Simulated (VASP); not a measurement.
# Cu (Fmmm) in VASP: single point with PBEsol

Aim: the single point of Cu with PBEsol.

Everything below comes from runs of VASP 6.6.1. Logs are shortened: lines on timing, memory, paths and dates and some standing lists are left out, and cuts for length are marked.

## Step 1: The cell of the first run

Symmetry: Fmmm, No. 69, orthorhombic system. The conventional cell has a = 2.720 Å, b = 4.006 Å, c = 4.169 Å, α = 90.00°, β = 90.00°, γ = 90.00°. Cu (site symmetry mmm) has 14 Cu at 2.42 to 2.89 Å within 3.2 Å.

## Step 2: Single point, PBEsol (strain -0.0400 x Voigt [0, 0, 0, 0, 0, 1])

Contents of INCAR:

```
ALGO     = Fast           # electronic algorithm
EDIFF    = 1E-6           # SCF threshold, eV
ENCUT    = 520            # plane-wave cutoff, eV
GGA      = PS             # functional
ISIF     = 2              # what is computed and relaxed
ISMEAR   = 0              # smearing method
LASPH    = T              # aspherical terms in the spheres
LCHARG   = F              # write CHGCAR
LREAL    = F              # projectors in reciprocal space
LWAVE    = F              # write WAVECAR
NBANDS   = 12             # bands
NELM     = 80             # most SCF steps
PREC     = Accurate       # precision mode
SIGMA    = 0.15           # smearing width, eV
```

Contents of KPOINTS:

```
k-points
0
Gamma
  30 30 30
```

Contents of POSCAR:

```
Cu
1.0
   -1.4739935642      1.4739935642      1.3600071991
    1.4739935642     -1.4739935642      1.3600071991
    1.4161898950      1.4161898950     -1.3600071991
Cu
1
Direct
    0.0000000000      0.0000000000      0.0000000000
```

Potentials or basis: VASP PAW PBE potentials, release 64 (Cu).

On the command line:

```sh
> cat potpaw_PBE.64/Cu/POTCAR > POTCAR
> mpirun -np 1 vasp_std > vasp.out
```

OUTCAR:

```text
EDIFF = 1E-6
   ENCUT = 520
   GGA = PS
   ISIF = 2
   ISMEAR = 0
   LASPH = T
   LREAL = F
   NELM = 80
   PREC = Accurate

 ion  position               nearest neighbor table
   1  0.000  0.000  0.000-

  LATTYP: Found a face centered orthorhombic cell.
 ALAT       =     2.7200143982
 B/A-ratio  =     1.4726355550
 C/A-ratio  =     1.5327431287

  Lattice vectors:

 A1 = (  -0.0578036692,   2.8901834592,   0.0000000000)
 A2 = (  -1.4739935642,   1.4739935642,   1.3600071991)
 A3 = (   1.4161898950,   1.4161898950,   1.3600071991)

Analysis of symmetry for initial positions (statically):
=====================================================================
 Subroutine PRICEL returns:
 Original cell was already a primitive cell.

 Routine SETGRP: Setting up the symmetry group for a
 face centered orthorhombic supercell.

 Subroutine GETGRP returns: Found  8 space group operations
 (whereof  8 operations were pure point group operations)
 out of a pool of  8 trial point group operations.

The static configuration has the point symmetry D_2h.

Analysis of symmetry for dynamics (positions and initial velocities):
=====================================================================
 Subroutine PRICEL returns:
 Original cell was already a primitive cell.

 Routine SETGRP: Setting up the symmetry group for a
 face centered orthorhombic supercell.

 Subroutine GETGRP returns: Found  8 space group operations
 (whereof  8 operations were pure point group operations)
 out of a pool of  8 trial point group operations.

The dynamic configuration has the point symmetry D_2h.

 Subroutine INISYM returns: Found  8 space group operations
 (whereof  8 operations are pure point group operations),
 and found     1 'primitive' translations

----------------------------------------------------------------------------------------

                                     Primitive cell

  volume of cell :      11.3558

  direct lattice vectors                    reciprocal lattice vectors
    -1.473993564  1.473993564  1.360007199     0.006922745  0.346137252  0.367645113
     1.473993564 -1.473993564  1.360007199     0.346137252  0.006922745  0.367645113
     1.416189895  1.416189895 -1.360007199     0.353059997  0.353059997  0.000000000

  length of vectors
     2.488962361  2.488962361  2.420910411     0.504996882  0.504996882  0.499302236

  position of ions in fractional coordinates (direct lattice)
     0.000000000  0.000000000  0.000000000

  ion indices of the primitive-cell ions
   primitive index   ion index
                 1           1

----------------------------------------------------------------------------------------

 KPOINTS: k-points

Automatic generation of k-mesh.
 Grid dimensions read from file:
 generate k-points for:   30   30   30

 Generating k-lattice:

  Cartesian coordinates                     Fractional coordinates (reciprocal lattice)
     0.000230758  0.011537908  0.012254837     0.033333333  0.000000000 -0.000000000
     0.011537908  0.000230758  0.012254837     0.000000000  0.033333333 -0.000000000
     0.011768667  0.011768667  0.000000000     0.000000000  0.000000000  0.033333333

  Length of vectors
     0.016833229  0.016833229  0.016643408

  Shift w.r.t. Gamma in fractional coordinates (k-lattice)
     0.000000000  0.000000000  0.000000000

 Subroutine IBZKPT returns following result:
 ===========================================

 Found   3736 irreducible k-points:

 Following reciprocal coordinates:
            Coordinates               Weight
  0.000000  0.000000  0.000000      1.000000
  0.033333  0.000000 -0.000000      8.000000
  0.066667  0.000000 -0.000000      8.000000
  0.100000  0.000000 -0.000000      8.000000
  0.133333  0.000000 -0.000000      8.000000
  0.166667  0.000000 -0.000000      8.000000
[... 16 lines left out ...]
  0.233333  0.033333  0.000000      8.000000
  0.266667  0.033333  0.000000      8.000000
 [... further k-points ...]
   k-points           NKPTS =   3736   k-points in BZ     NKDIM =   3736   number of bands    NBANDS=     12
   number of dos      NEDOS =    301   number of ions     NIONS =      1
   total plane-waves  NPLWV =   7200
   dimension x,y,z NGX =    20 NGY =   20 NGZ =   18
   dimension x,y,z NGXF=    40 NGYF=   40 NGZF=   36
   ions per type =               1
   NGX,Y,Z   is equivalent  to a cutoff of  13.36, 13.36, 12.36 a.u.
   NGXF,Y,Z  is equivalent  to a cutoff of  26.72, 26.72, 24.72 a.u.
 SYSTEM =  unknown system
   PREC   = accura    normal or accurate (medium, high low for compatibility)
   ISTART =      0    job   : 0-new  1-cont  2-samecut
   ICHARG =      2    charge: 1-file 2-atom 10-const
   ISPIN  =      1    spin polarized calculation?
   LNONCOLLINEAR =      F non collinear calculations
   LSORBIT =      F    spin-orbit coupling
   LASPH  =      T    aspherical Exc in radial PAW
   ENCUT  =  520.0 eV  38.22 Ry    6.18 a.u.   4.63  4.63  4.50*2*pi/ulx,y,z
   NELM   =     80;   NELMIN=  2; NELMDL= -5     # of ELM steps
   EDIFF  = 0.1E-05   stopping-criterion for ELM
   LREAL  =      F    real-space projection
   EDIFFG = 0.1E-04   stopping-criterion for IOM
   NSW    =      0    number of steps for IOM
   IBRION =     -1    ionic relax: 0-MD 1-quasi-New 2-CG
   NFREE  =      0    steps in history (QN), initial steepest desc. (CG)
   ISIF   =      2    stress and relaxation
   ISYM   =      2    0-nonsym 1-usesym 2-fastsym
   POTIM  = 0.5000    time-step for ionic-motion
   TEBEG  =    0.0;   TEEND  =   0.0 temperature during run
   PSTRESS=    0.0 pullay stress
   NELECT =      11.0000    total number of electrons
   NUPDOWN=      -1.0000    fix difference up-down
   EMIN   =  10.00;   EMAX   =-10.00  energy-range for DOS
   EFERMI =   0.00;   METHOD = LEGACY
   ISMEAR =     0;   SIGMA  =   0.15  broadening in eV -4-tet -1-fermi 0-gaus
   EFERMI_NEDOS =   21; number of points for ismear=-14 and -15
   IALGO  =     68    algorithm
   IMIX   =      4    mixing-type and parameters
     AMIX     =   0.40;   BMIX     =  1.00
     AMIX_MAG =   1.60;   BMIX_MAG =  1.00
  volume/ion in A,a.u.               =      11.36        76.63
  Fermi-wavevector in a.u.,A,eV,Ry     =   1.619818  3.061013 35.699120  2.623811
  Thomas-Fermi vector in A             =   2.713858
   LORBIT       =      0    0 simple, 1 ext, 2 COOP (PROOUT), +10 PAW based schemes
   GGA     = PS    functional components
   LHFCALC =     F    Hartree Fock is set to
   AEXX    =    0.0000 exact exchange contribution
   IVDW    =     0    specifies the selected vdW correction
   LEPSILON=     F    determine dielectric tensor
   LRPA    =     F    only Hartree local field effects (RPA)
 non-spin polarized calculation
 RMM-DIIS sequential band-by-band and
 Gauss-broadening in eV      SIGMA  =   0.15
  energy-cutoff  :      520.00
  volume of cell :       11.36
 maximum number of plane-waves:       320
   NGX =  9   NGY =  9   NGZ =  9

 number of electron      11.0000007 magnetization

 Free energy of the ion-electron system (eV)
  ---------------------------------------------------
  ext. energy  EPLUGINS =         0.00000000
  ---------------------------------------------------
  free energy    TOTEN  =        -4.26541019 eV

  energy without entropy =       -4.26184495  energy(sigma->0) =       -4.26362757

 E-fermi :   7.8888     XC(G=0): -13.1385

 val. band max:        7.8881091095   @ k =  -0.2000  -0.3667   0.2333
 cond. band min:       7.8916912151   @ k =  -0.1000   0.5000   0.0333
 fundamental gap:      0.0035821056
 Fermi energy:         7.8887811126

 k-point     1 :       0.0000    0.0000    0.0000
  band No.  band energies     occupation
      1      -1.7912      2.00000
      2       4.4915      2.00000
      3       4.6205      2.00000
      4       4.8964      2.00000
      5       5.6031      2.00000
      6       5.8686      2.00000
      7      31.6696      0.00000
      8      33.4410      0.00000
      9      34.3358      0.00000
     10      35.8397      0.00000
     11      36.6960      0.00000
     12      37.5654      0.00000

 k-point     2 :       0.0333    0.0000   -0.0000
  band No.  band energies     occupation
      1      -1.7460      2.00000
      2       4.4965      2.00000
      3       4.6229      2.00000
      4       4.8961      2.00000
      5       5.6036      2.00000
      6       5.8613      2.00000
      7      31.5026      0.00000
      8      33.2209      0.00000
      9      33.9485      0.00000
     10      35.7211      0.00000
     11      36.2487      0.00000
     12      36.7662      0.00000

 k-point     3 :       0.0667    0.0000   -0.0000
  band No.  band energies     occupation
      1      -1.6110      2.00000
      2       4.5008      2.00000
      3       4.6370      2.00000
      4       4.8982      2.00000
      5       5.6052      2.00000
      6       5.8412      2.00000
      7      31.0271      0.00000
      8      32.3249      0.00000
      9      33.2005      0.00000
     10      35.0505      0.00000
     11      35.7258      0.00000
     12      36.1353      0.00000
[... 286 lines left out ...]
 k-point    23 :       0.2333    0.0333    0.0000
  band No.  band energies     occupation
      1       0.6113      2.00000
      2       4.1985      2.00000
      3       4.6314      2.00000
      4       5.5044      2.00000
      5       5.6531      2.00000
      6       5.7882      2.00000
      7      22.1608      0.00000
      8      27.5448      0.00000
      9      29.2132      0.00000
     10      30.4297      0.00000
     11      33.2274      0.00000
     12      37.6426      0.00000

 k-point    24 :       0.2667    0.0333    0.0000
  band No.  band energies     occupation
      1       1.1645      2.00000
      2       4.1183      2.00000
      3       4.6596      2.00000
      4       5.6594      2.00000
      5       5.7063      2.00000
      6       5.8329      2.00000
      7      20.4326      0.00000
      8      26.7818      0.00000
      9      28.4425      0.00000
     10      30.1620      0.00000
     11      33.0274      0.00000
     12      38.2916      0.00000

 [... further k-points ...]

------------------------ aborting loop because EDIFF is reached ----------------------------------------

  FORCE on cell =-STRESS in cart. coord.  units (eV):
  Direction    XX          YY          ZZ          XY          YZ          ZX
  --------------------------------------------------------------------------------------
  -------------------------------------------------------------------------------------
  Total        0.0764678      0.0764678      0.1003553      0.3461067     -0.0000000     -0.0000000
  in kB       10.7887418     10.7887418     14.1590024     48.8317559     -0.0000000     -0.0000000
  external PRESSURE =      11.9121620 kB  Pullay stress =       0.0000000 kB

 VOLUME and BASIS-vectors are now :
 -----------------------------------------------------------------------------
  energy-cutoff  :      520.00
  volume of cell :       11.36
      direct lattice vectors                 reciprocal lattice vectors
    -1.473993564  1.473993564  1.360007199     0.006922745  0.346137252  0.367645113
     1.473993564 -1.473993564  1.360007199     0.346137252  0.006922745  0.367645113
     1.416189895  1.416189895 -1.360007199     0.353059997  0.353059997  0.000000000

 POSITION                                       TOTAL-FORCE (eV/Angst)
 -----------------------------------------------------------------------------------
      0.00000      0.00000      0.00000         0.000000      0.000000      0.000000
 -----------------------------------------------------------------------------------
    total drift:                                0.000000     -0.000000     -0.000000

  FREE ENERGIE OF THE ION-ELECTRON SYSTEM (eV)
  ---------------------------------------------------
  free  energy   TOTEN  =        -4.2654101853 eV

  energy  without entropy=       -4.2618449481  energy(sigma->0) =       -4.26362757
```

It took 4.6 min on 1 thread of AMD EPYC 9R45 (Zen 5), shared host; peak memory 0.53 GiB.

Results:

```
Free energy            : -4.2654 eV
Pressure               : 1.2 GPa
Band gap on the k mesh : zero (an odd number of electrons rules out a gap without spin polarisation)
```

Caveat: the cell differs from its parent crystal (strain -0.0400 x Voigt [0, 0, 0, 0, 0, 1]); the PAW data sets were made with another functional, which shifts forces and pressure a little.
